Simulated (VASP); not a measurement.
# P: single point with PBEsol

P:

```
CELL_PARAMETERS angstrom
3.84695 0.00000 0.00000
0.00000 3.84695 0.00000
0.00000 0.00000 5.51597
ATOMIC_POSITIONS crystal
P 0.00000 0.50000 0.24621
P 0.50000 0.00000 0.75379
```

```
Program                : VASP 6.6.1
Task                   : single point
Functional             : PBEsol
Potentials or basis    : VASP PAW PBE potentials, release 64 (P)
Cutoff                 : 500 eV
k mesh                 : 6 × 6 × 4
Occupations            : fermi-dirac, width 0.1 eV
Spin                   : no spin polarisation
Dipole correction      : no
Further INCAR settings : ALGO = Normal; EDIFF = 1e-06; NBANDS = 12
```

| Quantity | Value |
| --- | --- |
| Pressure | -11.8 GPa |
| Largest force | 0.146 eV/Å |
| Band gap on the k mesh | zero (bands 5 and 6 overlap by 2.03 eV) |

Forces on the atoms (eV/Å):
```
P    0.000  0.000 -0.146
P    0.000  0.000  0.146
```

Stress tensor (GPa, compression positive):
```
-11.93   0.00   0.00
  0.00 -11.93   0.00
  0.00   0.00 -11.60
```

Levels at points of the mesh, in eV from the Fermi level:
| k point | band 1 | band 2 | band 3 | band 4 | band 5 | band 6 | band 7 | band 8 | band 9 | band 10 |
| --- | --- | --- | --- | --- | --- | --- | --- | --- | --- | --- |
| (0.00, 0.00, 0.00) | -9.82 | -8.49 | -1.97 | 0.16 | 0.16 | 1.39 | 1.40 | 1.40 | 5.51 | 6.18 |
| (0.50, 0.00, 0.00) | -8.84 | -8.84 | -1.43 | -1.43 | -0.37 | -0.37 | 0.99 | 0.99 | 7.96 | 7.96 |
| (0.50, 0.50, 0.00) | -8.45 | -8.45 | -1.94 | -1.94 | 0.07 | 0.07 | 0.12 | 0.12 | 5.45 | 5.45 |
| (0.00, 0.00, 0.50) | -9.28 | -9.20 | -0.54 | -0.50 | 0.67 | 0.67 | 0.75 | 0.75 | 7.25 | 7.29 |
| (0.50, 0.00, 0.50) | -8.81 | -8.81 | -2.32 | -2.32 | 0.95 | 0.95 | 1.01 | 1.01 | 6.63 | 6.63 |
| (0.50, 0.50, 0.50) | -8.44 | -8.44 | -1.18 | -1.18 | -1.08 | -1.08 | -0.22 | -0.22 | 7.19 | 7.19 |

It took 24 s on 1 thread of AMD EPYC 7R43 64-Core Processor (Zen 3), with other jobs on the host, peak memory 0.14 GiB.

Caveat: the cell stands under tension; the PAW data sets were made with another functional, which shifts forces and pressure a little.
